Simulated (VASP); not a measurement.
A run of VASP 6.6.1:

INCAR

```
SYSTEM = SiRu
  PREC = Accurate
  ENCUT = 500
  EDIFF = 1E-6
  ISMEAR = -1
  SIGMA = 0.05
  LREAL = .FALSE.
  LASPH = .TRUE.
  NELM = 120
  ALGO = Normal
  ISIF = 2
  LWAVE = .FALSE.
  LCHARG = .TRUE.
  GGA = PE
  IVDW = 13
  LELF = .TRUE.
  LVHAR = .TRUE.
  NBANDS = 16
  GGA_COMPAT = .FALSE.
```

File KPOINTS:

```
Automatic mesh
0
G
  9 9 9
  0 0 0
```

The input POSCAR:

```
SiRu
1.0
    2.9125447806      0.0000000000      0.0000000000
    0.0000000000      2.9125447806      0.0000000000
    0.0000000000      0.0000000000      2.9125447806
Ru Si
1 1
Direct
    0.0000000000      0.0000000000      0.0000000000
    0.5000000000      0.5000000000      0.5000000000
```

Potentials or basis: VASP PAW PBE potentials, release 64 (Ru_pv, Si).

Command:

```console
$ cat potpaw_PBE.64/Ru_pv/POTCAR potpaw_PBE.64/Si/POTCAR > POTCAR
$ mpirun -np 1 vasp_std > vasp.out
```

Hardware: 1 thread of Intel(R) Xeon(R) 6975P-C (Granite Rapids), with other jobs on the host.

Q: Estimate the wall time of this run.

A: Run time: 5 s on 1 thread of Intel(R) Xeon(R) 6975P-C (Granite Rapids) (shared host), peak memory 0.14 GiB. Counts: scf iterations 12, k points 35.
